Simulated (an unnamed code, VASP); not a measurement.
**C: VASP beside the unnamed code**

INCAR

```
PREC = Accurate
ENCUT = 520
EDIFF = 1E-7
ISMEAR = 0
SIGMA = 0.15
LREAL = False
LASPH = True
NELM = 60
ALGO = Normal
ISIF = 2
LWAVE = False
LCHARG = False
GGA = PE
NBANDS = 16
```

The input KPOINTS:

```
Automatic mesh
0
Gamma
  18 18 6
```

File POSCAR:

```
C
1.0
    2.3513364993      0.0000000000      0.0000000000
   -1.1756682496      2.1360716891      0.0000000000
    0.0000000000      0.0000000000      8.5653080463
C
4
Direct
   -0.1154234408      0.0000000000      0.0025000000
    0.1154234408      0.0000000000      0.5025000000
    0.2179076977      0.6666666667      0.0025000000
    0.7820923023      0.3333333333      0.5025000000
```

Input for the unnamed code:

```yaml
crystal:
  lattice:
    - [2.3513364993, 0.0, 0.0]
    - [-1.1756682496, 2.1360716891, 0.0]
    - [0.0, 0.0, 8.5653080463]
  atoms:
    - { symbol: C, position: [-0.1154234408, 0.0, 0.0025] }
    - { symbol: C, position: [0.1154234408, 0.0, 0.5025] }
    - { symbol: C, position: [0.2179076977, 0.6666666667, 0.0025] }
    - { symbol: C, position: [0.7820923023, 0.3333333333, 0.5025] }
basis:
  ecutwfc: 520.0
kpoints:
  mp_grid: { grid: [18, 18, 6] }
hamiltonian:
  xc: pbe
  pseudopotentials: { kind: paw, paw: { folder: soft_1 } }
scf:
  occupations: { method: gaussian, width: 0.15 }
output:
  forces: true
  stress: true
  eigenvalues: true
```

Change from the starting cell: mode 4 frozen in at -0.285 Å, normal strain along x -0.0467.

Alike in both runs: task single point; functional PBE; k mesh 18 × 18 × 6; occupations gaussian, width 0.15 eV; no spin polarisation.

```csv
,VASP,unnamed code
version,VASP 6.6.1,unnamed code
potentials or method,"VASP PAW PBE potentials, release 64 (C)","scalar-relativistic, plane waves, PAW"
plane-wave cutoff (eV),520,520
valence electrons in the cell,16,16
```

```csv
,VASP,unnamed code,unnamed code less VASP
gap on the k mesh at the Fermi level (eV),0.52,0.52,-0.001
least direct gap on the mesh (eV),0.52,0.52,-0.001
pressure (GPa),18.0,17.6,-0.36
"traceless stress, the component that is largest in VASP (GPa)",27.95,27.68,-0.270
rms of the force components (eV/Å),0.436,0.432,-0.0041
```

Atom by atom the forces differ by 0.004 eV/Å (rms over components). The functional is the same, so the differences come from potentials, cutoffs and numerics.

Run times:

|  | VASP | unnamed code |
| --- | --- | --- |
| wall time | not given | 23 s |
| run on | 1 core | 2 threads |
| processor | Intel Xeon 8259CL | Arm Neoverse N1 |
| launch command | `mpirun -np 1 vasp_std > vasp.out` | `dft run input.yaml --threads 2 --pin off --max-ram 4096MiB --backend cpu --events-out ev --progress --plain --runs-dir out` |

Each time is that of a single run on a host shared with other jobs, which can slow it. A run may also have computed things that aren't shown. The unnamed code was a development build.
